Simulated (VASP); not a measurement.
Set up this calculation in VASP 6.6.1, as the native input.

- Task: single point
- Functional: PBE
- Potentials or basis: VASP PAW PBE potentials, release 64 (B, Ru_pv)
- Cutoff: 500 eV
- k mesh: 4 × 4 × 6
- Occupations: gaussian, width 0.1 eV
- Spin: no spin polarisation
- Dipole correction: no
- Further INCAR settings: ALGO = Normal; EDIFF = 1e-06; NBANDS = 38

The structure of BRu4 lies in POSCAR:

```
BRu4
1.0
    2.8369910567     -3.9514554589      0.0000000000
    2.8369910567      3.9514554589      0.0000000000
    0.0000000000      0.0000000000      2.8135158427
B Ru
1 4
Direct
    0.5000000000      0.5000000000      0.5000000000
    0.7626544530      0.2373455470      0.5000000000
    0.2260895550      0.2260895550      0.0000000000
    0.7739104450      0.7739104450      0.0000000000
    0.2373455470      0.7626544530      0.5000000000
```

The cell was generated, and may not be a known phase.

The input as run:

INCAR

```
SYSTEM = BRu4
PREC = Accurate
ENCUT = 500
EDIFF = 1E-6
ISMEAR = 0
SIGMA = 0.1
LREAL = .False.
LASPH = .True.
NELM = 120
ALGO = Normal
ISIF = 2
LWAVE = .False.
LCHARG = .False.
GGA = PE
NBANDS = 38
GGA_COMPAT = .False.
```

KPOINTS

```
Automatic mesh
0
Gamma
  4 4 6
  0 0 0
```

Potentials or basis: VASP PAW PBE potentials, release 64 (B, Ru_pv).

The run is started by

```sh
$ cat potpaw_PBE.64/B/POTCAR potpaw_PBE.64/Ru_pv/POTCAR > POTCAR
$ mpirun -np 1 vasp_std > vasp.out
```

Results of the run:

The pressure is 0.0 GPa. The largest force is 0.015 eV/Å and the band gap on the k mesh is zero (an odd number of electrons rules out a gap without spin polarisation).

Caveat: the k points lie up to 0.37 Å⁻¹ apart, too coarse for converged energies and pressures of a metal.

Run time: 35 s on 1 thread of Intel Xeon 8481C, with other jobs on the host, peak memory 0.2 GiB.
